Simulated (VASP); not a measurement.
# Ca16F31 (a cell with a defect): electric field gradients with PBE

The system is Ca16F31 (a cell with a defect).

```
Ca F
1.0
    -5.92910    3.56362    6.99178
     5.92910   -3.56362    6.99178
     5.92910    3.56362   -6.99178
Ca F
16 31
Direct
  0.56907 0.56861 0.24953
  0.06907 0.06861 0.24953
  0.06907 0.56861 0.74953
  0.56907 0.06861 0.74953
  0.43093 0.43139 0.75047
  0.93093 0.93139 0.75047
  0.93093 0.43139 0.25047
  0.43093 0.93139 0.25047
  0.43093 0.68046 0.49953
  0.93093 0.18046 0.49953
  0.93093 0.68046 0.99953
  0.43093 0.18046 0.99953
  0.56907 0.31954 0.50047
  0.06907 0.81954 0.50047
  0.06907 0.31954 0.00047
  0.56907 0.81954 0.00047
  0.20787 0.32216 0.36429
  0.70787 0.82216 0.36429
  0.70787 0.32216 0.86429
  0.20787 0.82216 0.86429
  0.79213 0.67784 0.63571
  0.29213 0.17784 0.63571
  0.29213 0.67784 0.13571
  0.79213 0.17784 0.13571
  0.29213 0.65642 0.61429
  0.79213 0.15642 0.61429
  0.79213 0.65642 0.11429
  0.29213 0.15642 0.11429
  0.70787 0.34358 0.38571
  0.20787 0.84358 0.38571
  0.20787 0.34358 0.88571
  0.70787 0.84358 0.88571
  0.08824 0.03499 0.69674
  0.08824 0.53499 0.19674
  0.58824 0.03499 0.19674
  0.41176 0.46501 0.30326
  0.91176 0.96501 0.30326
  0.91176 0.46501 0.80326
  0.41176 0.96501 0.80326
  0.41176 0.10850 0.44674
  0.91176 0.60850 0.44674
  0.91176 0.10850 0.94674
  0.41176 0.60850 0.94674
  0.58824 0.89150 0.55326
  0.08824 0.39150 0.55326
  0.08824 0.89150 0.05326
  0.58824 0.39150 0.05326
```

This cell differs from its parent crystal: atoms taken out.

```json
{
  "Program": "VASP 6.6.1",
  "Task": "electric field gradients",
  "Functional": "PBE",
  "Potentials or basis": "VASP PAW PBE potentials, release 64 (Ca_sv, F)",
  "Cutoff": "520 eV",
  "k mesh": "3 × 3 × 3",
  "Occupations": "fermi-dirac, width 0.01 eV",
  "Spin": "no spin polarisation",
  "Dipole correction": "no",
  "Charge": "1",
  "Further INCAR settings": "LREAL = Auto; ALGO = Normal; EDIFF = 1e-08; NBANDS = 218; NELECT = 376.0"
}
```

| Property | Result |
| --- | --- |
| Largest force | 1.718 eV/Å |
| Largest electric field gradient by atom | Ca -15.6, -20.3, +35.2, -18.7, -19.0, -18.5, +43.6, -18.1, +49.0, -19.2, -18.9 (each value once); F +24.6, -15.5, -18.0, -9.5, -17.8, -13.5, +28.8, -18.2, -10.9, -20.7, -14.4, +28.9, +15.3, +13.1, -19.1, +15.8, +15.4, +17.5, +14.3, +17.8, +17.6, +17.3 (each value once) V/Å² |

Forces on the atoms (eV/Å):
```
Ca  -0.115 -0.072  0.281
Ca   0.030  0.021 -0.125
Ca  -0.115  0.072  0.281
Ca   0.030 -0.021 -0.125
Ca   0.467  0.000 -1.500
Ca  -0.049  0.000  0.287
Ca   0.168  0.000 -0.479
Ca  -0.128  0.000  0.173
Ca   0.483 -1.032  0.945
Ca  -0.086  0.009 -0.132
Ca   0.483  1.032  0.945
Ca  -0.086 -0.009 -0.132
Ca  -1.701  0.000 -0.245
Ca   0.460  0.000  0.030
Ca  -0.549  0.000 -0.106
Ca   0.744  0.000 -0.053
F    0.356  0.631  0.697
F   -0.066  0.011 -0.085
F    0.356 -0.631  0.697
F   -0.066 -0.011 -0.085
F    0.199  0.000 -0.684
F    0.078  0.000  0.277
F    0.055  0.000 -0.224
F   -0.026  0.000  0.163
F   -0.790  0.595  0.217
F    0.245 -0.099  0.041
F   -0.790 -0.595  0.217
F    0.245  0.099  0.041
F    0.248  0.000 -0.121
F   -0.321  0.000 -0.121
F    0.182  0.000 -0.027
F   -0.791  0.000 -0.514
F   -0.015  0.000 -0.018
F    0.053  0.000  0.100
F   -0.023  0.000 -0.015
F    0.709  0.645 -0.417
F   -0.165 -0.022  0.014
F    0.709 -0.645 -0.417
F   -0.165  0.022  0.014
F    0.170  0.000  0.189
F   -0.081  0.000  0.061
F    0.116  0.000  0.033
F   -0.234  0.000  0.115
F   -0.037  0.032 -0.336
F   -0.074  0.139  0.239
F   -0.037 -0.032 -0.336
F   -0.074 -0.139  0.239
```

Levels at points of the mesh, in eV from the Fermi level:
```tsv
k point	band 185	band 186	band 187	band 188	band 189	band 190	band 191	band 192
(0.00, 0.00, 0.00)	-0.44	-0.43	-0.41	-0.33	4.44	6.93	7.24	7.44
```

Electric field gradients, principal values (V/Å²):
```tsv
atom	least	middle	greatest (by size)
1 Ca	1.760	13.819	-15.579
2 Ca	1.283	19.005	-20.288
3 Ca	1.759	13.819	-15.579
4 Ca	1.283	19.005	-20.288
5 Ca	-13.215	-21.971	35.186
6 Ca	1.557	17.185	-18.742
7 Ca	4.064	14.978	-19.042
8 Ca	2.247	16.267	-18.514
9 Ca	-9.797	-33.820	43.617
10 Ca	1.566	16.508	-18.074
11 Ca	-9.797	-33.819	43.616
12 Ca	1.566	16.508	-18.074
13 Ca	-18.656	-30.344	48.999
14 Ca	3.689	15.560	-19.249
15 Ca	4.384	14.470	-18.855
16 Ca	1.607	17.568	-19.175
17 F	-6.716	-17.868	24.583
18 F	7.234	8.244	-15.478
19 F	-6.716	-17.867	24.582
20 F	7.233	8.246	-15.478
21 F	0.646	17.354	-17.999
22 F	3.891	5.599	-9.490
23 F	7.866	9.918	-17.784
24 F	5.452	8.093	-13.545
25 F	-6.080	-22.718	28.798
26 F	6.565	11.672	-18.237
27 F	-6.085	-22.717	28.801
28 F	6.561	11.676	-18.237
29 F	4.711	6.206	-10.917
30 F	9.085	11.628	-20.713
31 F	5.601	8.776	-14.376
32 F	-1.731	-27.158	28.889
33 F	-5.210	-10.120	15.330
34 F	-1.309	-11.781	13.090
35 F	-4.989	-10.331	15.320
36 F	2.436	16.656	-19.092
37 F	-6.110	-9.650	15.759
38 F	2.436	16.659	-19.095
39 F	-6.109	-9.650	15.759
40 F	-4.121	-11.326	15.446
41 F	-8.227	-9.251	17.478
42 F	-4.647	-9.617	14.264
43 F	-6.454	-11.305	17.759
44 F	-5.922	-11.633	17.554
45 F	-7.275	-9.989	17.263
46 F	-5.922	-11.633	17.554
47 F	-7.274	-9.989	17.263
```

It took 120 min on 1 thread of Intel(R) Xeon(R) 6975P-C (Granite Rapids), on a shared host, peak memory 1.5 GiB.

Caveat: the cell carries a net charge on a neutralising background, which shifts energy and pressure; the cell differs from its parent crystal (atoms taken out); the cell is charged against a uniform background, so pressure and absolute levels hang on convention; without QUAD_EFG the Cq values of the log hold for a quadrupole moment of 1 mb, not for the nuclei.
